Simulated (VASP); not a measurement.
# MgNi3Se4 (P4/mmm) in VASP: single point with PBE

Aim: the single point of MgNi3Se4 with PBE.

All numbers are computed with VASP 6.6.1; they aren't measurements. Logs are shortened: lines on timing, memory, paths and dates and some standing lists are left out, and cuts for length are marked.

## Step 1: The cell of the first run

It takes space group P4/mmm (No. 123, tetragonal). Conventional cell: a = 3.621 Å, b = 3.621 Å, c = 10.250 Å, α = 90.00°, β = 90.00°, γ = 90.00°. Mg (site symmetry 4/mmm) has 6 Se at 2.56 to 2.78 Å within 3.4 Å. Ni (site symmetry 4mm) has 6 Se at 2.55 to 2.58 Å within 3.4 Å. Within 3.1 Å of Ni (site symmetry 4/mmm) lie 6 Se at 2.35 to 2.56 Å. Within 3.1 Å of Se (site symmetry 4mm) lie 5 Ni at 2.35 to 2.57 Å and 1 Mg at 2.78 Å. Se (site symmetry 4/mmm) has 6 Ni at 2.55 to 2.56 Å within 3.4 Å. Se (site symmetry 4/mmm) has 4 Mg at 2.56 Å and 2 Ni at 2.58 Å within 3.4 Å.

## Step 2: Single point, PBE

File INCAR:

```
SYSTEM = MgNi3Se4
ALGO     = Normal         ! electronic algorithm
EDIFF    = 1E-7           ! SCF threshold, eV
ENCUT    = 520            ! plane-wave cutoff, eV
GGA      = PE             ! functional
ISIF     = 2              ! what is computed and relaxed
ISMEAR   = 0              ! smearing method
LASPH    = .TRUE.         ! aspherical terms in the spheres
LCHARG   = .TRUE.         ! write CHGCAR
LELF     = .TRUE.         ! ELF
LREAL    = .FALSE.        ! projectors in reciprocal space
LVHAR    = .TRUE.       
LWAVE    = .FALSE.        ! write WAVECAR
NBANDS   = 38             ! bands
NELM     = 60             ! most SCF steps
PREC     = Accurate       ! precision mode
SIGMA    = 0.1            ! smearing width, eV
```

File KPOINTS:

```
k-points
0
G
  10 10 4
  0 0 0
```

File POSCAR:

```
MgNi3Se4
1.0
    3.6205000524      0.0000000000      0.0000000000
    0.0000000000      3.6205000524      0.0000000000
    0.0000000000      0.0000000000     10.2503945443
Mg Ni Se
1 3 4
Direct
    0.0000000000      0.0000000000      0.0000000000
    0.5000000000      0.5000000000      0.2517132127
    0.5000000000      0.5000000000      0.7482867873
    0.0000000000      0.0000000000      0.5000000000
    0.0000000000      0.0000000000      0.2708220843
    0.5000000000      0.5000000000      0.5000000000
    0.0000000000      0.0000000000      0.7291779157
    0.5000000000      0.5000000000      0.0000000000
```

Potentials or basis: VASP PAW PBE potentials, release 64 (Mg, Ni, Se).

On the command line:

```
cat potpaw_PBE.64/Mg/POTCAR potpaw_PBE.64/Ni/POTCAR potpaw_PBE.64/Se/POTCAR > POTCAR
mpirun -np 1 vasp_std > vasp.out
```

OUTCAR:

```text
SYSTEM = MgNi3Se4
   EDIFF = 1E-7
   ENCUT = 520
   GGA = PE
   ISIF = 2
   ISMEAR = 0
   LASPH = .TRUE.
   LREAL = .FALSE.
   NELM = 60
   PREC = Accurate

 ion  position               nearest neighbor table
   1  0.000  0.000  0.000-   8 2.56   8 2.56   8 2.56   8 2.56   5 2.78   7 2.78
   2  0.500  0.500  0.252-   6 2.55   5 2.57   5 2.57   5 2.57   5 2.57   8 2.58
   3  0.500  0.500  0.748-   6 2.55   7 2.57   7 2.57   7 2.57   7 2.57   8 2.58
   4  0.000  0.000  0.500-   5 2.35   7 2.35   6 2.56   6 2.56   6 2.56   6 2.56
   5  0.000  0.000  0.271-   4 2.35   2 2.57   2 2.57   2 2.57   2 2.57   1 2.78
   6  0.500  0.500  0.500-   2 2.55   3 2.55   4 2.56   4 2.56   4 2.56   4 2.56
   7  0.000  0.000  0.729-   4 2.35   3 2.57   3 2.57   3 2.57   3 2.57   1 2.78
   8  0.500  0.500  0.000-   1 2.56   1 2.56   1 2.56   1 2.56   3 2.58   2 2.58

  LATTYP: Found a simple tetragonal cell.
 ALAT       =     3.6205000524
 C/A-ratio  =     2.8312096108

  Lattice vectors:

 A1 = (   3.6205000524,   0.0000000000,   0.0000000000)
 A2 = (   0.0000000000,   3.6205000524,   0.0000000000)
 A3 = (   0.0000000000,   0.0000000000,  10.2503945443)

Analysis of symmetry for initial positions (statically):
=====================================================================
 Subroutine PRICEL returns:
 Original cell was already a primitive cell.

 Routine SETGRP: Setting up the symmetry group for a
 simple tetragonal supercell.

 Subroutine GETGRP returns: Found 16 space group operations
 (whereof 16 operations were pure point group operations)
 out of a pool of 16 trial point group operations.

The static configuration has the point symmetry D_4h.

Analysis of symmetry for dynamics (positions and initial velocities):
=====================================================================
 Subroutine PRICEL returns:
 Original cell was already a primitive cell.

 Routine SETGRP: Setting up the symmetry group for a
 simple tetragonal supercell.

 Subroutine GETGRP returns: Found 16 space group operations
 (whereof 16 operations were pure point group operations)
 out of a pool of 16 trial point group operations.

The dynamic configuration has the point symmetry D_4h.

 Subroutine INISYM returns: Found 16 space group operations
 (whereof 16 operations are pure point group operations),
 and found     1 'primitive' translations

----------------------------------------------------------------------------------------

                                     Primitive cell

  volume of cell :     134.3624

  direct lattice vectors                    reciprocal lattice vectors
     3.620500052  0.000000000  0.000000000     0.276204940  0.000000000  0.000000000
     0.000000000  3.620500052  0.000000000     0.000000000  0.276204940  0.000000000
     0.000000000  0.000000000 10.250394544     0.000000000  0.000000000  0.097557220

  length of vectors
     3.620500052  3.620500052 10.250394544     0.276204940  0.276204940  0.097557220

  position of ions in fractional coordinates (direct lattice)
     0.000000000  0.000000000  0.000000000
     0.500000000  0.500000000  0.251713213
     0.500000000  0.500000000  0.748286787
     0.000000000  0.000000000  0.500000000
     0.000000000  0.000000000  0.270822084
     0.500000000  0.500000000  0.500000000
     0.000000000  0.000000000  0.729177916
     0.500000000  0.500000000  0.000000000

  ion indices of the primitive-cell ions
   primitive index   ion index
                 1           1
                 2           2
                 3           3
                 4           4
                 5           5
                 6           6
                 7           7
                 8           8

----------------------------------------------------------------------------------------

 KPOINTS: k-points

Automatic generation of k-mesh.
 Grid dimensions read from file:
 generate k-points for:   10   10    4

 Generating k-lattice:

  Cartesian coordinates                     Fractional coordinates (reciprocal lattice)
     0.027620494  0.000000000  0.000000000     0.100000000  0.000000000  0.000000000
     0.000000000  0.027620494  0.000000000     0.000000000  0.100000000  0.000000000
     0.000000000  0.000000000  0.024389305     0.000000000  0.000000000  0.250000000

  Length of vectors
     0.027620494  0.027620494  0.024389305

  Shift w.r.t. Gamma in fractional coordinates (k-lattice)
     0.000000000  0.000000000  0.000000000

 Subroutine IBZKPT returns following result:
 ===========================================

 Found     63 irreducible k-points:

 Following reciprocal coordinates:
            Coordinates               Weight
  0.000000  0.000000  0.000000      1.000000
  0.100000  0.000000  0.000000      4.000000
  0.200000  0.000000  0.000000      4.000000
  0.300000  0.000000  0.000000      4.000000
  0.400000  0.000000  0.000000      4.000000
  0.500000  0.000000  0.000000      2.000000
[... 16 lines left out ...]
  0.100000  0.000000  0.250000      8.000000
  0.200000  0.000000  0.250000      8.000000
 [... further k-points ...]
   k-points           NKPTS =     63   k-points in BZ     NKDIM =     63   number of bands    NBANDS=     38
   number of dos      NEDOS =    301   number of ions     NIONS =      8
   total plane-waves  NPLWV =  62720
   dimension x,y,z NGX =    28 NGY =   28 NGZ =   80
   dimension x,y,z NGXF=    56 NGYF=   56 NGZF=  160
   ions per type =               1   3   4
   NGX,Y,Z   is equivalent  to a cutoff of  12.86, 12.86, 12.97 a.u.
   NGXF,Y,Z  is equivalent  to a cutoff of  25.71, 25.71, 25.95 a.u.
 SYSTEM =  MgNi3Se4
   PREC   = accura    normal or accurate (medium, high low for compatibility)
   ISTART =      0    job   : 0-new  1-cont  2-samecut
   ICHARG =      2    charge: 1-file 2-atom 10-const
   ISPIN  =      1    spin polarized calculation?
   LNONCOLLINEAR =      F non collinear calculations
   LSORBIT =      F    spin-orbit coupling
   LASPH  =      T    aspherical Exc in radial PAW
   ENCUT  =  520.0 eV  38.22 Ry    6.18 a.u.   6.73  6.73 19.06*2*pi/ulx,y,z
   NELM   =     60;   NELMIN=  2; NELMDL= -5     # of ELM steps
   EDIFF  = 0.1E-06   stopping-criterion for ELM
   LREAL  =      F    real-space projection
   EDIFFG = 0.1E-05   stopping-criterion for IOM
   NSW    =      0    number of steps for IOM
   IBRION =     -1    ionic relax: 0-MD 1-quasi-New 2-CG
   NFREE  =      0    steps in history (QN), initial steepest desc. (CG)
   ISIF   =      2    stress and relaxation
   ISYM   =      2    0-nonsym 1-usesym 2-fastsym
   POTIM  = 0.5000    time-step for ionic-motion
   TEBEG  =    0.0;   TEEND  =   0.0 temperature during run
   PSTRESS=    0.0 pullay stress
   NELECT =      56.0000    total number of electrons
   NUPDOWN=      -1.0000    fix difference up-down
   EMIN   =  10.00;   EMAX   =-10.00  energy-range for DOS
   EFERMI =   0.00;   METHOD = LEGACY
   ISMEAR =     0;   SIGMA  =   0.10  broadening in eV -4-tet -1-fermi 0-gaus
   EFERMI_NEDOS =   21; number of points for ismear=-14 and -15
   IALGO  =     38    algorithm
   IMIX   =      4    mixing-type and parameters
     AMIX     =   0.40;   BMIX     =  1.00
     AMIX_MAG =   1.60;   BMIX_MAG =  1.00
  volume/ion in A,a.u.               =      16.80       113.34
  Fermi-wavevector in a.u.,A,eV,Ry     =   1.222864  2.310878 20.346113  1.495397
  Thomas-Fermi vector in A             =   2.357996
   LORBIT       =      0    0 simple, 1 ext, 2 COOP (PROOUT), +10 PAW based schemes
   GGA     = PE    functional components
   LHFCALC =     F    Hartree Fock is set to
   AEXX    =    0.0000 exact exchange contribution
   IVDW    =     0    specifies the selected vdW correction
   LEPSILON=     F    determine dielectric tensor
   LRPA    =     F    only Hartree local field effects (RPA)
 non-spin polarized calculation
 Gauss-broadening in eV      SIGMA  =   0.10
  energy-cutoff  :      520.00
  volume of cell :      134.36
 maximum number of plane-waves:      3664
 NGX is ok and might be reduce to    28
   NGX = 13   NGY = 13   NGZ = 39

 number of electron      56.0000045 magnetization

 Free energy of the ion-electron system (eV)
  ---------------------------------------------------
  ext. energy  EPLUGINS =         0.00000000
  ---------------------------------------------------
  free energy    TOTEN  =       -34.79278525 eV

  energy without entropy =      -34.76705686  energy(sigma->0) =      -34.77992105

 E-fermi :   6.0835     XC(G=0): -10.8489

 val. band max:        6.0789706237   @ k =   0.4000   0.2000   0.5000
 cond. band min:       6.0843387967   @ k =   0.4000   0.3000   0.5000
 fundamental gap:      0.0053681731
 Fermi energy:         6.0835303681

 k-point     1 :       0.0000    0.0000    0.0000
  band No.  band energies     occupation
      1      -8.8189      2.00000
      2      -7.9087      2.00000
      3      -7.9000      2.00000
      4      -6.8040      2.00000
      5       0.3163      2.00000
      6       1.4677      2.00000
[... 30 lines left out ...]
     37      12.4121      0.00000
     38      13.1185      0.00000

 k-point     2 :       0.1000    0.0000    0.0000
  band No.  band energies     occupation
      1      -8.7418      2.00000
      2      -7.8508      2.00000
      3      -7.8418      2.00000
      4      -6.7916      2.00000
      5       0.3979      2.00000
      6       1.3148      2.00000
[... 30 lines left out ...]
     37      12.6294      0.00000
     38      13.0404      0.00000

 k-point     3 :       0.2000    0.0000    0.0000
  band No.  band energies     occupation
      1      -8.5178      2.00000
      2      -7.6903      2.00000
      3      -7.6806      2.00000
      4      -6.7767      2.00000
      5       0.6390      2.00000
      6       0.7886      2.00000
[... 30 lines left out ...]
     37      12.0524      0.00000
[... 781 lines left out ...]
 k-point    23 :       0.1000    0.0000    0.2500
  band No.  band energies     occupation
      1      -8.6975      2.00000
      2      -8.1555      2.00000
      3      -7.5121      2.00000
      4      -6.8610      2.00000
      5       0.3853      2.00000
      6       0.9424      2.00000
[... 30 lines left out ...]
     37      12.5619      0.00000
     38      12.7479      0.00000

 k-point    24 :       0.2000    0.0000    0.2500
  band No.  band energies     occupation
      1      -8.4756      2.00000
      2      -7.9688      2.00000
      3      -7.3870      2.00000
      4      -6.8322      2.00000
      5       0.3884      2.00000
      6       0.6687      2.00000
[... 30 lines left out ...]
     37      12.5742      0.00000
     38      13.0572      0.00000

 [... further k-points ...]
[... 5 lines left out ...]
  --------------------------------------------------------------------------------------
  -------------------------------------------------------------------------------------
  Total        0.0821214      0.0821214      0.1173175      0.0000000      0.0000000      0.0000000
  in kB        0.9792407      0.9792407      1.3989287      0.0000000      0.0000000      0.0000000
  external PRESSURE =       1.1191367 kB  Pullay stress =       0.0000000 kB

 VOLUME and BASIS-vectors are now :
 -----------------------------------------------------------------------------
  energy-cutoff  :      520.00
  volume of cell :      134.36
      direct lattice vectors                 reciprocal lattice vectors
     3.620500052  0.000000000  0.000000000     0.276204940  0.000000000  0.000000000
     0.000000000  3.620500052  0.000000000     0.000000000  0.276204940  0.000000000
     0.000000000  0.000000000 10.250394544     0.000000000  0.000000000  0.097557220

 POSITION                                       TOTAL-FORCE (eV/Angst)
 -----------------------------------------------------------------------------------
      0.00000      0.00000      0.00000        -0.000000      0.000000      0.000000
      1.81025      1.81025      2.58016        -0.000000      0.000000     -0.001842
      1.81025      1.81025      7.67023        -0.000000      0.000000      0.001842
      0.00000      0.00000      5.12520        -0.000000      0.000000      0.000000
      0.00000      0.00000      2.77603        -0.000000      0.000000     -0.021548
      1.81025      1.81025      5.12520        -0.000000      0.000000      0.000000
      0.00000      0.00000      7.47436         0.000000     -0.000000      0.021548
      1.81025      1.81025      0.00000        -0.000000      0.000000      0.000000
 -----------------------------------------------------------------------------------
    total drift:                                0.000000      0.000000     -0.000000

  FREE ENERGIE OF THE ION-ELECTRON SYSTEM (eV)
  ---------------------------------------------------
  free  energy   TOTEN  =       -34.7927852492 eV

  energy  without entropy=      -34.7670568595  energy(sigma->0) =      -34.77992105
```

Run time: 5.1 min. Hardware: 1 thread of Intel Xeon Platinum 8375C at 2.90GHz (Ice Lake), shared host; peak memory 0.42 GiB.

What came out:

```yaml
Free_energy: -34.7928 eV
Pressure: 0.1 GPa
Largest_force: 0.022 eV/Å
Band_gap_on_the_k_mesh: zero (band 28 reaches 7.53 eV, above the bottom of band 29 at 5.28 eV)
```

Forces in eV/Å, atoms in the order of the input:
```
Mg   0.000  0.000  0.000
Ni   0.000  0.000 -0.002
Ni   0.000  0.000  0.002
Ni   0.000  0.000  0.000
Se   0.000  0.000 -0.022
Se   0.000  0.000  0.000
Se   0.000  0.000  0.022
Se   0.000  0.000  0.000
```

Levels at points of the mesh, in eV from the Fermi level:
| k point | band 25 | band 26 | band 27 | band 28 | band 29 | band 30 | band 31 | band 32 | band 33 | band 34 |
| --- | --- | --- | --- | --- | --- | --- | --- | --- | --- | --- |
| (0.00, 0.00, 0.00) | -0.79 | -0.65 | -0.58 | -0.58 | -0.51 | -0.51 | -0.14 | 1.34 | 3.06 | 3.98 |
| (0.50, 0.00, 0.00) | -0.76 | -0.64 | 1.13 | 1.45 | 1.55 | 1.74 | 1.78 | 3.62 | 3.69 | 4.69 |
| (0.50, 0.50, 0.00) | -1.00 | -0.94 | -0.94 | -0.89 | -0.80 | -0.78 | -0.76 | 1.24 | 1.26 | 4.94 |
| (0.00, 0.00, 0.50) | -0.55 | -0.51 | -0.51 | -0.45 | -0.45 | -0.41 | -0.31 | 1.98 | 2.08 | 3.98 |
| (0.50, 0.00, 0.50) | -0.66 | 0.09 | 0.61 | 0.74 | 1.46 | 1.53 | 1.72 | 4.34 | 4.67 | 4.78 |
| (0.50, 0.50, 0.50) | -1.08 | -0.94 | -0.94 | -0.89 | -0.81 | -0.79 | -0.75 | 2.09 | 2.75 | 2.91 |

Caveat: the run has no spin polarisation. Spin polarisation is off, so any magnetic state and its effect on volume and gap are missing.
